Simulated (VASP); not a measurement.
# Te (P6_3/mmc) in VASP: further runs

The runs below take Te through single point, relaxation of cell and atoms, with PBE.

Everything below comes from runs of VASP 6.6.1. Logs are shortened: lines on timing, memory, paths and dates and some standing lists are left out, and cuts for length are marked.

### 1 The cell of the first run

The structure is hexagonal, space group P6_3/mmc (No. 194). The conventional cell has a = 3.549 Å, b = 3.549 Å, c = 4.676 Å, α = 90.00°, β = 90.00°, γ = 120.00°. Te (site symmetry -6m2) has 12 Te at 3.11 to 3.55 Å within 4.1 Å.

This isn't the form of Te at room conditions, which is trigonal, of chains.

### 2 Single point, PBE

The input, INCAR:

```
SYSTEM = Te
PREC = Accurate
ENCUT = 500
EDIFF = 1E-6
ISMEAR = -1
SIGMA = 0.02
LREAL = .FALSE.
LASPH = .TRUE.
NELM = 120
ALGO = Normal
ISIF = 2
LWAVE = .FALSE.
LCHARG = .TRUE.
GGA = PE
LELF = .TRUE.
LVHAR = .TRUE.
NBANDS = 13
GGA_COMPAT = .FALSE.
```

The input, KPOINTS:

```
Automatic mesh
0
G
  7 7 4
  0 0 0
```

The input, POSCAR:

```
Te
1.0
    3.5487733962      0.0000000000      0.0000000000
   -1.7743866981      3.0733279134      0.0000000000
    0.0000000000      0.0000000000      4.6761509522
Te
2
Direct
    0.3333333333      0.6666666667      0.2500000000
    0.6666666667      0.3333333333      0.7500000000
```

Potentials or basis: VASP PAW PBE potentials, release 64 (Te).

Launch:

```sh
$ cat potpaw_PBE.64/Te/POTCAR > POTCAR
$ mpirun -np 1 vasp_std > vasp.out
```

OUTCAR:

```text
SYSTEM = Te
   PREC = Accurate
   ENCUT = 500
   EDIFF = 1E-6
   ISMEAR = -1
   LREAL = .FALSE.
   LASPH = .TRUE.
   NELM = 120
   ISIF = 2
   GGA = PE

 ion  position               nearest neighbor table
   1  0.333  0.667  0.250-   2 3.11   2 3.11   2 3.11   2 3.11   2 3.11   2 3.11
   2  0.667  0.333  0.750-   1 3.11   1 3.11   1 3.11   1 3.11   1 3.11   1 3.11

  LATTYP: Found a hexagonal cell.
 ALAT       =     3.5487733962
 C/A-ratio  =     1.3176809083

  Lattice vectors:

 A1 = (   3.5487733962,   0.0000000000,   0.0000000000)
 A2 = (  -1.7743866981,   3.0733279134,   0.0000000000)
 A3 = (   0.0000000000,   0.0000000000,   4.6761509522)

Analysis of symmetry for initial positions (statically):
=====================================================================
 Subroutine PRICEL returns:
 Original cell was already a primitive cell.

 Routine SETGRP: Setting up the symmetry group for a
 hexagonal supercell.

 Subroutine GETGRP returns: Found 24 space group operations
 (whereof 12 operations were pure point group operations)
 out of a pool of 24 trial point group operations.

The static configuration has the point symmetry D_3d.
 The point group associated with its full space group is D_6h.

Analysis of symmetry for dynamics (positions and initial velocities):
=====================================================================
 Subroutine PRICEL returns:
 Original cell was already a primitive cell.

 Routine SETGRP: Setting up the symmetry group for a
 hexagonal supercell.

 Subroutine GETGRP returns: Found 24 space group operations
 (whereof 12 operations were pure point group operations)
 out of a pool of 24 trial point group operations.

The dynamic configuration has the point symmetry D_3d.
 The point group associated with its full space group is D_6h.

 Subroutine INISYM returns: Found 24 space group operations
 (whereof 12 operations are pure point group operations),
 and found     1 'primitive' translations

----------------------------------------------------------------------------------------

                                     Primitive cell

  volume of cell :      51.0006

  direct lattice vectors                    reciprocal lattice vectors
     3.548773396  0.000000000  0.000000000     0.281787505  0.162690092  0.000000000
    -1.774386698  3.073327913  0.000000000     0.000000000  0.325380183  0.000000000
     0.000000000  0.000000000  4.676150952     0.000000000  0.000000000  0.213851095

  length of vectors
     3.548773396  3.548773396  4.676150952     0.325380183  0.325380183  0.213851095

  position of ions in fractional coordinates (direct lattice)
     0.333333333  0.666666667  0.250000000
     0.666666667  0.333333333  0.750000000

  ion indices of the primitive-cell ions
   primitive index   ion index
                 1           1
                 2           2

----------------------------------------------------------------------------------------

 KPOINTS: Automatic mesh

Automatic generation of k-mesh.
 Grid dimensions read from file:
 generate k-points for:    7    7    4

 Generating k-lattice:

  Cartesian coordinates                     Fractional coordinates (reciprocal lattice)
     0.040255358  0.023241442  0.000000000     0.142857143 -0.000000000  0.000000000
     0.000000000  0.046482883  0.000000000     0.000000000  0.142857143  0.000000000
     0.000000000  0.000000000  0.053462774     0.000000000  0.000000000  0.250000000

  Length of vectors
     0.046482883  0.046482883  0.053462774

  Shift w.r.t. Gamma in fractional coordinates (k-lattice)
     0.000000000  0.000000000  0.000000000

 Subroutine IBZKPT returns following result:
 ===========================================

 Found     24 irreducible k-points:

 Following reciprocal coordinates:
            Coordinates               Weight
  0.000000  0.000000  0.000000      1.000000
  0.142857  0.000000  0.000000      6.000000
  0.285714 -0.000000  0.000000      6.000000
  0.428571  0.000000  0.000000      6.000000
  0.142857  0.142857  0.000000      6.000000
  0.285714  0.142857  0.000000     12.000000
[... 16 lines left out ...]
  0.428571  0.142857  0.500000      6.000000
  0.285714  0.285714  0.500000      6.000000
   k-points           NKPTS =     24   k-points in BZ     NKDIM =     24   number of bands    NBANDS=     13
   number of dos      NEDOS =    301   number of ions     NIONS =      2
   total plane-waves  NPLWV =  28224
   dimension x,y,z NGX =    28 NGY =   28 NGZ =   36
   dimension x,y,z NGXF=    56 NGYF=   56 NGZF=   72
   ions per type =               2
   NGX,Y,Z   is equivalent  to a cutoff of  13.12, 13.12, 12.80 a.u.
   NGXF,Y,Z  is equivalent  to a cutoff of  26.23, 26.23, 25.60 a.u.
 SYSTEM =  Te
   PREC   = accura    normal or accurate (medium, high low for compatibility)
   ISTART =      0    job   : 0-new  1-cont  2-samecut
   ICHARG =      2    charge: 1-file 2-atom 10-const
   ISPIN  =      1    spin polarized calculation?
   LNONCOLLINEAR =      F non collinear calculations
   LSORBIT =      F    spin-orbit coupling
   LASPH  =      T    aspherical Exc in radial PAW
   ENCUT  =  500.0 eV  36.75 Ry    6.06 a.u.   6.47  6.47  8.53*2*pi/ulx,y,z
   NELM   =    120;   NELMIN=  2; NELMDL= -5     # of ELM steps
   EDIFF  = 0.1E-05   stopping-criterion for ELM
   LREAL  =      F    real-space projection
   EDIFFG = 0.1E-04   stopping-criterion for IOM
   NSW    =      0    number of steps for IOM
   IBRION =     -1    ionic relax: 0-MD 1-quasi-New 2-CG
   NFREE  =      0    steps in history (QN), initial steepest desc. (CG)
   ISIF   =      2    stress and relaxation
   ISYM   =      2    0-nonsym 1-usesym 2-fastsym
   POTIM  = 0.5000    time-step for ionic-motion
   TEBEG  =    0.0;   TEEND  =   0.0 temperature during run
   PSTRESS=    0.0 pullay stress
   NELECT =      12.0000    total number of electrons
   NUPDOWN=      -1.0000    fix difference up-down
   EMIN   =  10.00;   EMAX   =-10.00  energy-range for DOS
   EFERMI =   0.00;   METHOD = LEGACY
   ISMEAR =    -1;   SIGMA  =   0.02  broadening in eV -4-tet -1-fermi 0-gaus
   EFERMI_NEDOS =   21; number of points for ismear=-14 and -15
   IALGO  =     38    algorithm
   IMIX   =      4    mixing-type and parameters
     AMIX     =   0.40;   BMIX     =  1.00
     AMIX_MAG =   1.60;   BMIX_MAG =  1.00
  volume/ion in A,a.u.               =      25.50       172.08
  Fermi-wavevector in a.u.,A,eV,Ry     =   1.010671  1.909892 13.897764  1.021457
  Thomas-Fermi vector in A             =   2.143675
   LORBIT       =      0    0 simple, 1 ext, 2 COOP (PROOUT), +10 PAW based schemes
   GGA     = PE    functional components
   LHFCALC =     F    Hartree Fock is set to
   AEXX    =    0.0000 exact exchange contribution
   IVDW    =     0    specifies the selected vdW correction
   LEPSILON=     F    determine dielectric tensor
   LRPA    =     F    only Hartree local field effects (RPA)
 non-spin polarized calculation
  energy-cutoff  :      500.00
  volume of cell :       51.00
 maximum number of plane-waves:      1326
 NGX is ok and might be reduce to    28

 number of electron      11.9999999 magnetization

 Free energy of the ion-electron system (eV)
  ---------------------------------------------------
  ext. energy  EPLUGINS =         0.00000000
  ---------------------------------------------------
  free energy    TOTEN  =        -5.58749937 eV

  energy without entropy =       -5.58406871  energy(sigma->0) =       -5.58578404

 E-fermi :   9.4120     XC(G=0): -10.5402

 val. band max:        9.2994928304   @ k =   0.0000   0.0000   0.5000
 cond. band min:       9.4226692162   @ k =   0.2857   0.1429   0.2500
 fundamental gap:      0.1231763858
 Fermi energy:         9.4120399525

 k-point     1 :       0.0000    0.0000    0.0000
  band No.  band energies     occupation
      1      -5.4914      2.00000
      2       0.0154      2.00000
      3       3.0176      2.00000
      4       9.2249      1.99983
      5       9.2249      1.99983
      6      11.7079      0.00000
      7      11.7079      0.00000
      8      13.8344      0.00000
      9      14.4033      0.00000
     10      16.7919      0.00000
     11      18.1006      0.00000
     12      18.1006      0.00000
     13      19.6635      0.00000

 k-point     2 :       0.1429    0.0000    0.0000
  band No.  band energies     occupation
      1      -5.1986      2.00000
      2       0.1012      2.00000
      3       3.3317      2.00000
      4       7.4326      2.00000
      5       8.5215      2.00000
      6      10.6877      0.00000
      7      12.1046      0.00000
      8      13.1752      0.00000
      9      14.9371      0.00000
     10      16.4205      0.00000
     11      18.2231      0.00000
     12      18.8116      0.00000
     13      18.8829      0.00000

 k-point     3 :       0.2857   -0.0000    0.0000
  band No.  band energies     occupation
      1      -4.3509      2.00000
      2       0.0476      2.00000
      3       4.2390      2.00000
      4       5.2614      2.00000
      5       7.5269      2.00000
      6       8.8042      2.00000
      7      10.8412      0.00000
      8      12.1580      0.00000
      9      13.4426      0.00000
     10      17.3648      0.00000
     11      17.8896      0.00000
     12      18.5239      0.00000
     13      19.3396      0.00000
[... 305 lines left out ...]
 k-point    23 :       0.4286    0.1429    0.5000
  band No.  band energies     occupation
      1      -1.5574      2.00000
      2      -1.5574      2.00000
      3       3.0975      2.00000
      4       3.0975      2.00000
      5       6.9916      2.00000
      6       6.9916      2.00000
      7      12.0052      0.00000
      8      12.0052      0.00000
      9      16.3726      0.00000
     10      16.3726      0.00000
     11      18.2495      0.00000
     12      18.2495      0.00000
     13      21.4267      0.00000

 k-point    24 :       0.2857    0.2857    0.5000
  band No.  band energies     occupation
      1      -1.4496      2.00000
      2      -1.4496      2.00000
      3       3.4881      2.00000
      4       3.4881      2.00000
      5       5.7018      2.00000
      6       5.7018      2.00000
      7      12.7209      0.00000
      8      12.7209      0.00000
      9      18.1937      0.00000
     10      18.1937      0.00000
     11      19.0871      0.00000
     12      19.0871      0.00000
     13      19.9333      0.00000

------------------------ aborting loop because EDIFF is reached ----------------------------------------

  FORCE on cell =-STRESS in cart. coord.  units (eV):
  Direction    XX          YY          ZZ          XY          YZ          ZX
  --------------------------------------------------------------------------------------
  -------------------------------------------------------------------------------------
  Total        3.1458241      3.1458241      3.1546884      0.0000000      0.0000000      0.0000000
  in kB       98.8255696     98.8255696     99.1040387      0.0000000      0.0000000      0.0000000
  external PRESSURE =      98.9183926 kB  Pullay stress =       0.0000000 kB

 VOLUME and BASIS-vectors are now :
 -----------------------------------------------------------------------------
  energy-cutoff  :      500.00
  volume of cell :       51.00
      direct lattice vectors                 reciprocal lattice vectors
     3.548773396  0.000000000  0.000000000     0.281787505  0.162690092  0.000000000
    -1.774386698  3.073327913  0.000000000     0.000000000  0.325380183  0.000000000
     0.000000000  0.000000000  4.676150952     0.000000000  0.000000000  0.213851095

 POSITION                                       TOTAL-FORCE (eV/Angst)
 -----------------------------------------------------------------------------------
     -0.00000      2.04889      1.16904        -0.000000      0.000000      0.000000
      1.77439      1.02444      3.50711         0.000000     -0.000000      0.000000
 -----------------------------------------------------------------------------------
    total drift:                               -0.000000      0.000000     -0.000000

  FREE ENERGIE OF THE ION-ELECTRON SYSTEM (eV)
  ---------------------------------------------------
  free  energy   TOTEN  =        -5.5874993670 eV

  energy  without entropy=       -5.5840687070  energy(sigma->0) =       -5.58578404
```

It took 9.2 s on 1 thread of Intel Xeon (Emerald Rapids), shared host; peak memory 0.17 GiB.

Results:

- Free energy: -5.5875 eV
- Pressure: 9.9 GPa
- Band gap on the k mesh: zero (bands 6 and 7 overlap by 3.66 eV)

Caveat: the cell stands under pressure; spin-orbit coupling is left out, which moves the levels of the heavy elements.

### 3 Single point, PBE

This run uses another cell than the first one, of 27.97 Å³/atom.

The input, INCAR:

```
SYSTEM = Te
ALGO = Normal
EDIFF = 1E-6
ENCUT = 500
GGA = PE
GGA_COMPAT = .FALSE.
ISIF = 2
ISMEAR = -1
LASPH = .TRUE.
LCHARG = .FALSE.
LREAL = .FALSE.
LWAVE = .FALSE.
NBANDS = 13
NELM = 120
PREC = Accurate
SIGMA = 0.02
```

The input, KPOINTS:

```
k-points
0
G
  7 7 4
  0 0 0
```

The input, POSCAR:

```
Te
1.0
    3.7757659834      0.0000000000      0.0000000000
   -1.8878829917      3.2699092604      0.0000000000
    0.0000000000      0.0000000000      4.5309934747
Te
2
Direct
    0.3333333333      0.6666666667      0.2500000000
    0.6666666667      0.3333333333      0.7500000000
```

Potentials or basis: VASP PAW PBE potentials, release 64 (Te).

Launch:

```sh
$ cat potpaw_PBE.64/Te/POTCAR > POTCAR
$ mpirun -np 1 vasp_std > vasp.out
```

Run time: 13 s. Hardware: 1 thread of Intel Xeon 8481C, shared host; peak memory 0.17 GiB.

The run converged. Its results:

| Quantity | Value |
| --- | --- |
| Free energy | -5.7987 eV |
| Pressure | 4.9 GPa |
| Band gap on the k mesh | zero (bands 6 and 7 overlap by 2.76 eV) |

Levels at points of the mesh, in eV from the Fermi level:
| k point | band 3 | band 4 | band 5 | band 6 | band 7 | band 8 | band 9 | band 10 |
| --- | --- | --- | --- | --- | --- | --- | --- | --- |
| (0.00, 0.00, 0.00) | -5.43 | -1.05 | -1.05 | 1.59 | 1.59 | 3.63 | 4.25 | 6.67 |
| (0.00, 0.00, 0.50) | -0.08 | -0.08 | 0.28 | 0.28 | 0.28 | 0.28 | 6.78 | 6.78 |

Caveat: the cell stands under pressure; spin-orbit coupling is left out, which moves the levels of the heavy elements.

### 4 Relaxation of cell and atoms, PBE, target pressure 5 GPa, at which the enthalpy is minimised

This run uses another cell than the first one, of 26.11 Å³/atom.

The input, INCAR:

```
PREC = Accurate
ENCUT = 500
EDIFF = 1E-7
ISMEAR = -1
SIGMA = 0.02
LREAL = False
LASPH = True
NELM = 120
ALGO = Normal
ISIF = 3
LWAVE = False
LCHARG = False
GGA = PE
IBRION = 2
NSW = 50
EDIFFG = -0.02
PSTRESS = 50.0
GGA_COMPAT = False
NELMIN = 4
```

The input, KPOINTS:

```
regular mesh
0
Gamma
  7 7 4
```

The input, POSCAR:

```
Te
1.0
    3.3300000000      0.0000000000      0.0000000000
   -1.6650000000      2.8838645946      0.0000000000
    0.0000000000      0.0000000000      5.4378900000
Te
2
Direct
    0.3333333333      0.6666666667      0.2500000000
    0.6666666667      0.3333333333      0.7500000000
```

Launch:

```sh
$ cat potpaw_PBE.64/Te/POTCAR > POTCAR
$ mpirun -np 1 vasp_std > vasp.out
```

It took 44 s on 1 thread of Intel Xeon (Emerald Rapids), shared host; peak memory 0.16 GiB.

Results (log left out):

```yaml
Free_energy: -5.7681 eV
Relaxed_volume: 27.51 Å³/atom
Relaxed_cell: a = 3.702 Å, b = 3.702 Å, c = 4.636 Å, α = 90.00°, β = 90.00°, γ = 120.00°
Space_group_after_relaxing_to_0.1_Å: P6_3/mmc (No. 194)
Energy_change_on_relaxing_the_run_minimises_the_enthalpy: -189.9 meV/atom
Ionic_steps: 7
Pressure_after_relaxing: 5.0 GPa
Band_gap_on_the_k_mesh: zero (bands 6 and 7 overlap by 3.04 eV)
```

Step by step:
```
step  energy change (eV)  largest force (eV/Å)  pressure (GPa)  volume (Å³)
   1              0.0000                0.0000            5.39        52.22
   2             -0.1281                0.0000            4.51        52.63
   3             -0.2971                0.0000            7.83        52.96
   4             -0.3034                0.0000            7.05        53.00
   5             -0.3029                0.0000            7.48        52.98
   6             -0.4524                0.0000            1.61        58.41
   7             -0.3797                0.0000            5.01        55.03
```

Final structure:
```cif
data_structure
_symmetry_space_group_name_H-M 'P 1'
_symmetry_Int_Tables_number 1
_cell_length_a 3.7020
_cell_length_b 3.7020
_cell_length_c 4.6364
_cell_angle_alpha 90.000
_cell_angle_beta 90.000
_cell_angle_gamma 120.000
_cell_volume 55.03
loop_
_atom_site_label
_atom_site_type_symbol
_atom_site_fract_x
_atom_site_fract_y
_atom_site_fract_z
_atom_site_occupancy
Te1 Te 0.33333 0.66667 0.25000 1
Te2 Te 0.66667 0.33333 0.75000 1
```

Levels at points of the mesh, in eV from the Fermi level:
| k point | band 3 | band 4 | band 5 | band 6 | band 7 | band 8 | band 9 | band 10 |
| --- | --- | --- | --- | --- | --- | --- | --- | --- |
| (0.00, 0.00, 0.00) | -5.74 | -0.72 | -0.72 | 1.77 | 1.77 | 3.92 | 4.38 | 6.92 |
| (0.00, 0.00, 0.50) | -0.15 | -0.15 | 0.52 | 0.52 | 0.52 | 0.52 | 6.59 | 6.59 |

Caveat: the cell is relaxed towards a set pressure, so the run minimises the enthalpy, not the energy; spin-orbit coupling is left out, which moves the levels of the heavy elements.

### 5 Overview

```csv
task,cell,gap on the mesh (eV),pressure (GPa)
single point,"a = 3.549, b = 3.549, c = 4.676 Å, angles 90.0, 90.0, 120.0°, 2 atoms",none,9.9
single point,"a = 3.776, b = 3.776, c = 4.531 Å, angles 90.0, 90.0, 120.0°, 2 atoms",none,4.9
relaxation of cell and atoms,"relaxed to 5 GPa from a = 3.330, b = 3.330, c = 5.438 Å, angles 90.0, 90.0, 120.0°, 2 atoms",none,5.0
```

Alike in all rows: level PBE; potentials or basis VASP PAW PBE potentials, release 64 (Te); no spin polarisation; k mesh 7 × 7 × 4; cutoff (eV) 500; smearing fermi-dirac 0.02 eV.

Caveats: spin-orbit coupling is left out, which moves the levels of the heavy elements; the cell stands under pressure (at least some runs); the cell is relaxed towards a set pressure, so the run minimises the enthalpy, not the energy (at least some runs).

Absolute energies hang on the potentials; compare differences alone.

The gap in the log of VASP goes by the Fermi energy; the results here count the filled bands.